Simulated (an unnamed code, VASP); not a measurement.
**Al3InN4: VASP beside the unnamed code**

```
CELL_PARAMETERS angstrom
-3.17943 0.00000 0.00000
0.00000 5.52731 0.01916
1.58972 -2.78139 -5.17597
ATOMIC_POSITIONS crystal
In 0.99739 0.32684 0.99477
Al 0.50083 0.83697 0.00166
Al 0.75388 0.42100 0.50775
Al 0.24325 0.91084 0.48649
N 0.79409 0.12474 0.58817
N 0.31190 0.64996 0.62381
N 0.57452 0.21569 0.14904
N 0.06015 0.74996 0.12030
```

Alike in both runs: functional LDA; k mesh 12 × 8 × 12; occupations gaussian, width 0.02 eV; no spin polarisation.

The unnamed code relaxed the structure, and its values are those at the end. VASP's run is a single point on that final structure, the one shown.

|  | VASP | unnamed code |
| --- | --- | --- |
| version | VASP 6.6.1 | unnamed code |
| potentials or method | VASP PAW LDA potentials, release 64 (In_d, Al, N), cutoff 520 eV | scalar-relativistic, plane waves, PAW |
| valence electrons in the cell | 42 | 42 |

```csv
,VASP,unnamed code,unnamed code less VASP
gap on the k mesh at the Fermi level (eV),2.41,2.41,+0.002
least direct gap on the mesh (eV),2.41,2.41,+0.002
pressure (GPa),0.5,0.0,-0.52
rms of the force components (eV/Å),0.005,0.000,-0.0049
```

LDA's correlation is that of Perdew and Zunger in VASP and of Perdew and Wang (1992) in the unnamed code.

How long it took:

- unnamed code: 21 s of wall time on 8 threads of an AMD EPYC 9R45 (Zen 5), started by `dft run input.yaml --threads 8 --pin off --max-ram 18432MiB --backend cpu --events-out ev --progress --plain --runs-dir out`.

Each time is that of a single run on a shared host, so it is rough. The unnamed code's time covers its whole relaxation, of 5 steps. The unnamed code was a development build. These times show the scale of the cost.
